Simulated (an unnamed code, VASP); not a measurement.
Sn: VASP beside the unnamed code

Contents of INCAR:

```
SYSTEM = Sn
ALGO = Normal
EDIFF = 1E-7
ENCUT = 520
GGA = CA
ISIF = 2
ISMEAR = -1
LASPH = .True.
LCHARG = .True.
LELF = .True.
LREAL = .False.
LVHAR = .True.
LWAVE = .False.
NBANDS = 21
NELM = 100
PREC = Accurate
SIGMA = 0.1
```

The input KPOINTS:

```
k-points
0
Gamma
  2 2 2
  0 0 0
```

The input POSCAR:

```
Sn
1.0
    0.0000000000      3.2380799619      3.2380799619
    3.2380799619      0.0000000000      3.2380799619
    3.2380799619      3.2380799619      0.0000000000
Sn
2
Direct
    0.5000000000      0.5000000000      0.5000000000
    0.7500000000      0.7500000000      0.7500000000
```

Input for the unnamed code:

```yaml
crystal:
  lattice:
    - [0.0, 3.2380799619, 3.2380799619]
    - [3.2380799619, 0.0, 3.2380799619]
    - [3.2380799619, 3.2380799619, 0.0]
  atoms:
    - { symbol: Sn, position: [0.5, 0.5, 0.5] }
    - { symbol: Sn, position: [0.75, 0.75, 0.75] }
hamiltonian:
  xc: lda
  pseudopotentials:
    kind: paw
    paw:
      Sn: "pseudopotentials/Sn.paw"
basis:
  ecutwfc: 420
  fft_grid_basis: typed
kpoints:
  mp_grid: { grid: [2, 2, 2], shift: [0, 0, 0] }
magnetization:
  spin_polarized: false
scf:
  occupations: { method: fermi_dirac, width: 0.1 }
  lower_state_search: "off"
output:
  stress: true
```

Alike in both runs: task single point; functional LDA; k mesh 2 × 2 × 2; occupations fermi-dirac, width 0.1 eV; no spin polarisation.

|  | VASP | unnamed code |
| --- | --- | --- |
| version | VASP 6.6.1 | unnamed code |
| potentials or method | VASP PAW LDA potentials, release 64 (Sn_d), cutoff 520 eV | plane waves (420 eV) with PAW, scalar-relativistic |
| valence electrons in the cell | 28 | 28 |

|  | VASP | unnamed code | unnamed code less VASP |
| --- | --- | --- | --- |
| pressure (GPa) | 8.8 | 8.8 | -0.01 |

LDA's correlation is that of Perdew and Zunger in VASP and of Perdew and Wang (1992) in the unnamed code.

The k mesh is coarse, so the values compare programs but aren't converged.

Cost of the runs:

- unnamed code: 0.29 s of wall time on 2 threads of an Intel Xeon 6975P-C (Granite Rapids), started by `dft run input.yaml --threads 2 --pin off --max-ram 5120MiB --backend cpu --events-out ev --progress --plain --runs-dir out`.

Each time is that of a single run on a host shared with other jobs, which can slow it. A time includes anything else that the run computed. The unnamed code was a development build. These times show the scale of the cost.
